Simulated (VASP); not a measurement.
A run of VASP 6.6.1 is set up as follows.

Contents of INCAR:

```
SYSTEM = MnS
ALGO = Normal
EDIFF = 1E-6
ENCUT = 500
GGA = PS
GGA_COMPAT = .FALSE.
ISIF = 2
ISMEAR = 1
ISPIN = 2
LASPH = .TRUE.
LCHARG = .FALSE.
LDAU = .TRUE.
LDAUJ = 0 0
LDAUL = 2 -1
LDAUPRINT = 1
LDAUTYPE = 2
LDAUU = 3.5 0
LMAXMIX = 4
LORBIT = 11
LREAL = .FALSE.
LWAVE = .FALSE.
MAGMOM = 5.2 0
NBANDS = 20
NELM = 200
PREC = Accurate
SIGMA = 0.1
```

KPOINTS

```
k-points
0
G
  8 8 8
  0 0 0
```

POSCAR

```
MnS
1.0
    0.0000000000      2.8093023939      2.8093023939
    2.8093023939      0.0000000000      2.8093023939
    2.8093023939      2.8093023939      0.0000000000
Mn S
1 1
Direct
    0.0000000000      0.0000000000      0.0000000000
    0.2500000000      0.2500000000      0.2500000000
```

Potentials or basis: VASP PAW PBE potentials, release 64 (Mn_pv, S).

The run is started by

```bash
$ cat potpaw_PBE.64/Mn_pv/POTCAR potpaw_PBE.64/S/POTCAR > POTCAR
$ mpirun -np 1 vasp_std > vasp.out
```

Problem. Estimate the net moment.

Solution. 5.00 μB per cell.

Problem. What does it give for the site moments?

Solution. Mn +4.55; S +0.03 μB.

Eigenvalues of the final occupation matrices:
```
    site  spin  trace               eigenvalues
site 1 d     1   4.67  0.93 0.93 0.94 0.94 0.94
site 1 d     2   0.22  0.02 0.02 0.06 0.06 0.06
```

Caveat: a cell with one magnetic atom can't hold antiferromagnetic order, which such compounds often take. The state reached can hang on the start; a lower one may exist.

Run time: the PBEsol+U single point behind this (2 atoms in its input) took 44 s of wall time on one MPI rank of Intel Xeon (Emerald Rapids). The host was shared with other jobs, which can slow a run.
